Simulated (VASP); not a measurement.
# Zn4HO4 (a cell with a defect) in VASP: a series of runs, part 3 of 3

VASP 6.6.1. Earlier steps stand in the parts before.

**4. Single point, PBE**

Input file INCAR:

```
PREC = Accurate ; ENCUT = 520
EDIFF = 1E-6 ; ISMEAR = -1
SIGMA = 0.1 ; LREAL = False
LASPH = True ; NELM = 120
ALGO = Normal ; ISIF = 2
LWAVE = False ; LCHARG = True
GGA = PE ; LELF = True
LVHAR = True ; NBANDS = 46
GGA_COMPAT = False
```

Input file KPOINTS:

```
regular mesh
0
Gamma
  4 2 2
```

Input file POSCAR:

```
Zn4HO4
1.0
    3.2493080000      0.0000000000      0.0000000000
   -3.2493080000      5.6279660000      0.0000000000
    0.0000000000      0.0000000000      5.2057090000
Zn O H
4 4 1
Direct
    0.3333333926      0.3333333926      0.4999999040
    0.6666666074      0.1666666074      0.0000000000
    0.3333333926      0.8333333926      0.4999999040
    0.6666666074      0.6666666074      0.0000000000
    0.6666666074      0.1666666074      0.3790100445
    0.3333333926      0.3333333926      0.8790099485
    0.6666666074      0.6666666074      0.3790100445
    0.3333333926      0.8333333926      0.8790099485
   -0.0062933927     -0.0062933927      0.1026474972
```

Potentials or basis: VASP PAW PBE potentials, release 64 (Zn, O, H).

On the command line:

```console
$ cat potpaw_PBE.64/Zn/POTCAR potpaw_PBE.64/O/POTCAR potpaw_PBE.64/H/POTCAR > POTCAR
$ mpirun -np 1 vasp_std > vasp.out
```

OUTCAR:

```text
PREC = Accurate
   ENCUT = 520
   EDIFF = 1E-6
   ISMEAR = -1
   LREAL = False
   LASPH = True
   NELM = 120
   ISIF = 2
   GGA = PE

 ion  position               nearest neighbor table
   1  0.333  0.333  0.500-   6 1.97   7 1.98   5 1.98   5 1.98
   2  0.667  0.167  0.000-   9 1.97   9 1.97   5 1.97   8 1.98   6 1.98   6 1.98
   3  0.333  0.833  0.500-   8 1.97   5 1.98   7 1.98   7 1.98
   4  0.667  0.667  0.000-   9 1.92   7 1.97   6 1.98   8 1.98   8 1.98
   5  0.667  0.167  0.379-   2 1.97   3 1.98   1 1.98   1 1.98
   6  0.333  0.333  0.879-   1 1.97   4 1.98   2 1.98   2 1.98
   7  0.667  0.667  0.379-   4 1.97   1 1.98   3 1.98   3 1.98
   8  0.333  0.833  0.879-   3 1.97   2 1.98   4 1.98   4 1.98
   9  0.994  0.994  0.103-   4 1.92   2 1.97   2 1.97

  LATTYP: Found a simple orthorhombic cell.
 ALAT       =     3.2493080000
 B/A-ratio  =     1.6020977390
 C/A-ratio  =     1.7320506397

  Lattice vectors:

 A1 = (  -3.2493080000,   0.0000000000,   0.0000000000)
 A2 = (   0.0000000000,   0.0000000000,   5.2057090000)
 A3 = (   0.0000000000,   5.6279660000,   0.0000000000)

Analysis of symmetry for initial positions (statically):
=====================================================================
 Subroutine PRICEL returns:
 Original cell was already a primitive cell.

 Routine SETGRP: Setting up the symmetry group for a
 simple orthorhombic supercell.

 Subroutine GETGRP returns: Found  2 space group operations
 (whereof  2 operations were pure point group operations)
 out of a pool of  8 trial point group operations.

The static configuration has the point symmetry C_1h.

Analysis of symmetry for dynamics (positions and initial velocities):
=====================================================================
 Subroutine PRICEL returns:
 Original cell was already a primitive cell.

 Routine SETGRP: Setting up the symmetry group for a
 simple orthorhombic supercell.

 Subroutine GETGRP returns: Found  2 space group operations
 (whereof  2 operations were pure point group operations)
 out of a pool of  8 trial point group operations.

The dynamic configuration has the point symmetry C_1h.

 Subroutine INISYM returns: Found  2 space group operations
 (whereof  2 operations are pure point group operations),
 and found     1 'primitive' translations

----------------------------------------------------------------------------------------

                                     Primitive cell

  volume of cell :      95.1968

  direct lattice vectors                    reciprocal lattice vectors
     3.249308000  0.000000000  0.000000000     0.307757836  0.177684087  0.000000000
    -3.249308000  5.627966000  0.000000000     0.000000000  0.177684087  0.000000000
     0.000000000  0.000000000  5.205709000     0.000000000  0.000000000  0.192096792

  length of vectors
     3.249308000  6.498615528  5.205709000     0.355368148  0.177684087  0.192096792

  position of ions in fractional coordinates (direct lattice)
     0.333333393  0.333333393  0.499999904
     0.666666607  0.166666607  0.000000000
     0.333333393  0.833333393  0.499999904
     0.666666607  0.666666607  0.000000000
     0.666666607  0.166666607  0.379010044
     0.333333393  0.333333393  0.879009948
[... 50 lines left out ...]
  0.250000  0.000000  0.500000      4.000000
  0.500000  0.000000  0.500000      1.000000
  0.000000  0.500000  0.500000      1.000000
  0.500000  0.500000  0.500000      1.000000
   k-points           NKPTS =     10   k-points in BZ     NKDIM =     10   number of bands    NBANDS=     46
   number of dos      NEDOS =    301   number of ions     NIONS =      9
   total plane-waves  NPLWV =  46080
   dimension x,y,z NGX =    24 NGY =   48 NGZ =   40
   dimension x,y,z NGXF=    48 NGYF=   96 NGZF=   80
   ions per type =               4   4   1
   NGX,Y,Z   is equivalent  to a cutoff of  12.28, 12.28, 12.77 a.u.
   NGXF,Y,Z  is equivalent  to a cutoff of  24.56, 24.56, 25.55 a.u.
 SYSTEM =  unknown system
   PREC   = accura    normal or accurate (medium, high low for compatibility)
   ISTART =      0    job   : 0-new  1-cont  2-samecut
   ICHARG =      2    charge: 1-file 2-atom 10-const
   ISPIN  =      1    spin polarized calculation?
   LNONCOLLINEAR =      F non collinear calculations
   LSORBIT =      F    spin-orbit coupling
   LASPH  =      T    aspherical Exc in radial PAW
   ENCUT  =  520.0 eV  38.22 Ry    6.18 a.u.   6.04 12.08  9.68*2*pi/ulx,y,z
   NELM   =    120;   NELMIN=  2; NELMDL= -5     # of ELM steps
   EDIFF  = 0.1E-05   stopping-criterion for ELM
   LREAL  =      F    real-space projection
   EDIFFG = 0.1E-04   stopping-criterion for IOM
   NSW    =      0    number of steps for IOM
   IBRION =     -1    ionic relax: 0-MD 1-quasi-New 2-CG
   NFREE  =      0    steps in history (QN), initial steepest desc. (CG)
   ISIF   =      2    stress and relaxation
   ISYM   =      2    0-nonsym 1-usesym 2-fastsym
   POTIM  = 0.5000    time-step for ionic-motion
   TEBEG  =    0.0;   TEEND  =   0.0 temperature during run
   PSTRESS=    0.0 pullay stress
   NELECT =      73.0000    total number of electrons
   NUPDOWN=      -1.0000    fix difference up-down
   EMIN   =  10.00;   EMAX   =-10.00  energy-range for DOS
   EFERMI =   0.00;   METHOD = LEGACY
   ISMEAR =    -1;   SIGMA  =   0.10  broadening in eV -4-tet -1-fermi 0-gaus
   EFERMI_NEDOS =   21; number of points for ismear=-14 and -15
   IALGO  =     38    algorithm
   IMIX   =      4    mixing-type and parameters
     AMIX     =   0.40;   BMIX     =  1.00
     AMIX_MAG =   1.60;   BMIX_MAG =  1.00
  volume/ion in A,a.u.               =      10.58        71.38
  Fermi-wavevector in a.u.,A,eV,Ry     =   1.498448  2.831656 30.549797  2.245347
  Thomas-Fermi vector in A             =   2.610206
   LORBIT       =      0    0 simple, 1 ext, 2 COOP (PROOUT), +10 PAW based schemes
   GGA     = PE    functional components
   LHFCALC =     F    Hartree Fock is set to
   AEXX    =    0.0000 exact exchange contribution
   IVDW    =     0    specifies the selected vdW correction
   LEPSILON=     F    determine dielectric tensor
   LRPA    =     F    only Hartree local field effects (RPA)
 non-spin polarized calculation
  energy-cutoff  :      520.00
  volume of cell :       95.20
 maximum number of plane-waves:      2600
   NGX = 13   NGY = 25   NGZ = 19

 number of electron      73.0000034 magnetization

 Free energy of the ion-electron system (eV)
  ---------------------------------------------------
  ext. energy  EPLUGINS =         0.00000000
  ---------------------------------------------------
  free energy    TOTEN  =       -36.47287116 eV

  energy without entropy =      -36.40293871  energy(sigma->0) =      -36.43790493

 E-fermi :   2.4196     XC(G=0): -11.1331

 val. band max:        2.3659907045   @ k =   0.2500   0.0000   0.0000
 cond. band min:       2.5962561022   @ k =   0.2500   0.0000   0.5000
 fundamental gap:      0.2302653977
 Fermi energy:         2.4195645015

 k-point     1 :       0.0000    0.0000    0.0000
  band No.  band energies     occupation
      1     -16.8160      2.00000
      2     -16.1070      2.00000
      3     -16.0358      2.00000
      4     -15.8492      2.00000
      5      -5.2948      2.00000
      6      -4.7024      2.00000
[... 479 lines left out ...]
     45      10.7296      0.00000
     46      10.9032      0.00000

------------------------ aborting loop because EDIFF is reached ----------------------------------------

  FORCE on cell =-STRESS in cart. coord.  units (eV):
  Direction    XX          YY          ZZ          XY          YZ          ZX
  --------------------------------------------------------------------------------------
  -------------------------------------------------------------------------------------
  Total        5.3060758      4.9495533      7.0174430      0.0000000     -0.0529762      0.0000000
  in kB       89.3021271     83.3017942    118.1047175      0.0000000     -0.8915987      0.0000000
  external PRESSURE =      96.9028796 kB  Pullay stress =       0.0000000 kB

 VOLUME and BASIS-vectors are now :
 -----------------------------------------------------------------------------
  energy-cutoff  :      520.00
  volume of cell :       95.20
      direct lattice vectors                 reciprocal lattice vectors
     3.249308000  0.000000000  0.000000000     0.307757836  0.177684087  0.000000000
    -3.249308000  5.627966000  0.000000000     0.000000000  0.177684087  0.000000000
     0.000000000  0.000000000  5.205709000     0.000000000  0.000000000  0.192096792

 POSITION                                       TOTAL-FORCE (eV/Angst)
 -----------------------------------------------------------------------------------
      0.00000      1.87599      2.60285        -0.000000     -0.015844     -0.114523
      1.62465      0.93799      0.00000        -0.000000     -0.144767      0.121340
     -1.62465      4.68997      2.60285        -0.000000      0.030036     -0.074820
      0.00000      3.75198      0.00000        -0.000000      0.215198     -0.007425
      1.62465      0.93799      1.97302         0.000000      0.257369      0.619344
      0.00000      1.87599      4.57587         0.000000      0.639168     -0.135415
      0.00000      3.75198      1.97302        -0.000000     -0.327933      0.344170
     -1.62465      4.68997      4.57587        -0.000000     -0.650802     -0.755035
      0.00000      5.59255      0.53435        -0.000000     -0.002424      0.002365
 -----------------------------------------------------------------------------------
    total drift:                               -0.000000     -0.000106     -0.000613

  FREE ENERGIE OF THE ION-ELECTRON SYSTEM (eV)
  ---------------------------------------------------
  free  energy   TOTEN  =       -36.4728711616 eV

  energy  without entropy=      -36.4029387055  energy(sigma->0) =      -36.43790493
```

It took 64 s on 1 thread of AMD EPYC (Zen 4), shared host; peak memory 0.18 GiB.

What came out:

| Item | Value |
| --- | --- |
| Free energy | -36.4729 eV |
| Pressure | 9.7 GPa |
| Largest force | 0.997 eV/Å |
| Band gap on the k mesh | zero (an odd number of electrons rules out a gap without spin polarisation) |

Forces on the atoms (eV/Å):
```
Zn   0.000 -0.016 -0.115
Zn   0.000 -0.145  0.121
Zn   0.000  0.030 -0.075
Zn   0.000  0.215 -0.007
O    0.000  0.257  0.619
O    0.000  0.639 -0.135
O    0.000 -0.328  0.344
O    0.000 -0.651 -0.755
H    0.000 -0.002  0.002
```

Stress tensor (GPa, compression positive):
```
 8.93  0.00  0.00
 0.00  8.33 -0.09
 0.00 -0.09 11.81
```

Levels at points of the mesh, in eV from the Fermi level:
| k point | band 34 | band 35 | band 36 | band 37 | band 38 | band 39 | band 40 | band 41 |
| --- | --- | --- | --- | --- | --- | --- | --- | --- |
| (0.00, 0.00, 0.00) | -1.77 | -1.20 | -1.13 | -1.12 | 2.27 | 4.04 | 4.52 | 6.11 |
| (0.50, 0.00, 0.00) | -2.41 | -1.98 | -1.95 | 0.18 | 4.48 | 4.54 | 5.73 | 6.14 |
| (0.00, 0.50, 0.00) | -1.64 | -1.54 | -1.51 | -0.42 | 2.08 | 4.07 | 5.87 | 6.06 |
| (0.50, 0.50, 0.00) | -2.43 | -2.39 | -2.35 | 0.47 | 4.62 | 5.12 | 6.57 | 7.03 |
| (0.00, 0.00, 0.50) | -1.62 | -1.46 | -1.45 | -0.32 | 2.28 | 3.33 | 4.47 | 6.54 |
| (0.50, 0.00, 0.50) | -2.50 | -2.48 | -2.47 | -0.38 | 4.41 | 4.52 | 4.59 | 6.46 |
| (0.00, 0.50, 0.50) | -2.13 | -2.01 | -1.99 | -0.15 | 3.56 | 3.63 | 3.68 | 6.82 |
| (0.50, 0.50, 0.50) | -2.41 | -2.40 | -2.37 | 0.57 | 5.17 | 5.28 | 5.37 | 6.77 |

Caveat: the k points lie up to 0.60 Å⁻¹ apart, too coarse for converged energies and pressures of a metal; an odd number of electrons without spin polarisation forces a metal; a magnetic or distorted state may lie lower.

**5. Overview**

```csv
cell,gap on the mesh (eV),pressure (GPa),largest force (eV/Å)
"as given, atomic positions A",none,9.7,1.00
"as given, atomic positions B",none,11.2,0.98
"as given, atomic positions C",none,9.7,1.00
```

Alike in all rows: task single point; level PBE; potentials or basis VASP PAW PBE potentials, release 64 (Zn, O, H); no spin polarisation; k mesh 4 × 2 × 2; cutoff (eV) 520; smearing fermi-dirac 0.1 eV.

Caveats: all runs use coarse meshes; an odd number of electrons without spin polarisation forces a metal; a magnetic or distorted state may lie lower.

Absolute energies hang on the potentials; compare differences alone.

The gap in the log of VASP goes by the Fermi energy; the results here count the filled bands.